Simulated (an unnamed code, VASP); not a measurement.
## HfTeSe in VASP and in the unnamed code

POSCAR

```
HfTeSe
1.0
    3.7497129593      0.0000000000      0.0000000000
   -1.8748564797      3.2473466796      0.0000000000
    0.0000000000      0.0000000000     32.0000000000
Hf Se Te
1 1 1
Direct
    0.0000000000      0.0000000000      0.5038801231
    0.3333333333      0.6666666667      0.5531822415
    0.3333333333      0.6666666667      0.4429376354
```

INCAR.step1

```
PREC = Accurate
ENCUT = 520
ISMEAR = 0
SIGMA = 0.01
LREAL = False
LASPH = True
NELM = 100
LDIPOL = True
IDIPOL = 3
DIPOL = 0.5 0.5 0.500
NBANDS = 18
GGA = PE
ALGO = Normal
EDIFF = 1E-4
LWAVE = True
LCHARG = False
```

INCAR.step2

```
PREC = Accurate
ENCUT = 520
EDIFF = 1E-7
ISMEAR = 0
SIGMA = 0.01
LREAL = False
LASPH = True
NELM = 100
ALGO = Normal
ISIF = 2
LWAVE = False
LCHARG = True
LDIPOL = True
IDIPOL = 3
DIPOL = 0.5 0.5 0.500
METAGGA = R2SCAN
LMIXTAU = True
LELF = True
LVHAR = True
LVACPOTAV = True
NBANDS = 18
ISTART = 1
```

File KPOINTS:

```
regular mesh
0
Gamma
  12 12 1
```

Input for the unnamed code:

```yaml
crystal:
  lattice:
    - [3.7497129593, 0.0, 0.0]
    - [-1.8748564797, 3.2473466796, 0.0]
    - [0.0, 0.0, 32.0]
  atoms:
    - { symbol: Hf, position: [0.0, 0.0, 0.5038801231] }
    - { symbol: Se, position: [0.3333333333, 0.6666666667, 0.5531822415] }
    - { symbol: Te, position: [0.3333333333, 0.6666666667, 0.4429376354] }
  periodic: [true, true, false]
basis:
  ecutwfc: 500
kpoints:
  mp_grid: { grid: [12, 12, 1] }
  band_path:
    path:
      - [0, 0, 0]
      - [0.5, 0, 0]
      - [0.333333333333, 0.333333333333, 0]
      - [0, 0, 0]
    npoints: 8
hamiltonian:
  xc: r2scan
scf:
  occupations: { method: gaussian, width: 0.01 }
output:
  forces: true
  stress: true
  eigenvalues: true
  populations: true
```

Alike in both runs: task single point; functional r2SCAN; k mesh 12 × 12 × 1; occupations gaussian, width 0.01 eV; no spin polarisation.

|  | VASP | unnamed code |
| --- | --- | --- |
| version | VASP 6.6.1 | unnamed code |
| potentials or method | VASP PAW PBE potentials, release 64 (Hf_pv, Se, Te), cutoff 520 eV | scalar-relativistic, plane waves, PAW |
| valence electrons in the cell | 22 | 58 |

```tsv
	VASP	unnamed code	unnamed code less VASP
gap on the k mesh at the Fermi level (eV)	0.45	0.45	-0.001
least direct gap on the mesh (eV)	0.99	0.99	-0.005
rms of the force components (eV/Å)	0.098	0.081	-0.0176
```

VASP's potentials were made for PBE, not for r2SCAN. Atom by atom the forces differ by 0.023 eV/Å (rms over components). With one functional, cell and mesh, what is left measures potentials, basis and numerics. VASP's potentials hold 22 valence electrons a cell and the unnamed code's 58, so a difference there can come from the potentials and not from the codes.

Spin-orbit coupling is off throughout.
